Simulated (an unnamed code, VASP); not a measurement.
## Al3H in VASP and in the unnamed code

```
Al H
1.0
     3.81787    0.00000    0.00000
    -1.90894    3.30637    0.00000
     0.00000    0.00000    4.13569
Al H
3 1
Direct
  0.33333 0.66667 0.00000
  0.66667 0.33333 0.00000
  0.00000 0.00000 0.50000
  0.00000 0.00000 0.00000
```

Alike in both runs: task relaxation of cell and atoms; functional PBE; k mesh 6 × 6 × 4; occupations gaussian, width 0.1 eV; no spin polarisation.

```csv
,VASP,unnamed code
version,VASP 6.6.1,unnamed code
potentials or method,"VASP PAW PBE potentials, release 64 (Al, H), cutoff 600 eV","scalar-relativistic, plane waves, PAW"
valence electrons in the cell,10,10
```

The unnamed code gave:

| Property | Result |
| --- | --- |
| gap on the k mesh at the Fermi level, each at its own relaxed structure (eV) | none |
| relaxed volume (Å³/atom) | 15.30 |
| relaxed length of the cell vector where the two differ most in proportion (Å) | 3.382 |

Task: Which values does VASP return?

Result: gap on the k mesh at the Fermi level, each at its own relaxed structure (eV): none; relaxed volume (Å³/atom): 15.31; relaxed length of the cell vector where the two differ most in proportion (Å): 3.387.

A gap of «none» marks a metal or a gap that the smearing closes.

The k mesh is coarse, so the values compare programs but aren't converged. Noted on VASP's run: the volume moved by over 15 %.

How long it took:

|  | VASP | unnamed code |
| --- | --- | --- |
| wall time | not given | 8.7 s |
| run on | 1 core | 1 thread |
| processor | Intel Xeon Platinum 8559C (Emerald Rapids) | Arm Neoverse V2 |
| launch command | `mpirun -np 1 vasp_std > vasp.out` | `dft run input.yaml --threads 1 --pin off --max-ram 2560MiB --backend cpu --events-out ev --progress --plain --runs-dir out` |

Each run was timed once on a shared host, so it is rough. The unnamed code's time covers its whole relaxation, of 11 steps. The unnamed code was a development build. These times show the scale of the cost.
